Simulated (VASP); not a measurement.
The system is SnTe.

```
Sn Te
1.0
     0.00000    3.18935    3.18935
     3.18935    0.00000    3.18935
     3.18935    3.18935    0.00000
Sn Te
1 1
Cartesian
  0.0000 0.0000 0.0000
  3.1894 3.1894 3.1894
```

Base run:

```yaml
Program: VASP 6.6.1
Functional: r2SCAN
Potentials_or_basis: VASP PAW PBE potentials, release 64 (Sn_d, Te)
Cutoff: 550 eV
k_mesh: 6 × 6 × 6
Occupations: fermi-dirac, width 0.02 eV
Spin: no spin polarisation
```

Its results: band gap on the k mesh 0.14 eV; pressure 0.0 GPa.

Problem. The run is repeated on the same cell with these changes: functional from r2SCAN to HSE06; cutoff from 550 eV to 400 eV; k mesh from 6 × 6 × 6 to 4 × 4 × 4. What comes out?

Solution. Band gap on the k mesh 0.21 eV; pressure -0.5 GPa.

Several settings changed at once.

Caveats: some runs use coarse meshes; the PAW data sets were made with another functional, which shifts forces and pressure a little; spin-orbit coupling is left out, which moves the levels of the heavy elements; semilocal functionals underestimate gaps, and a narrow one can read as zero (at least some runs).

A k mesh can miss the band edges.

Wall-clock times with 2 atoms in the input: r2SCAN single point, 2.1 min; HSE06 single point, 7.8 min. They ran on one MPI rank of Intel Xeon 8481C. Launch command: `mpirun -np 1 vasp_std > vasp.out`. This isn't a like-for-like benchmark. The hosts were shared with other jobs, which can slow a run.
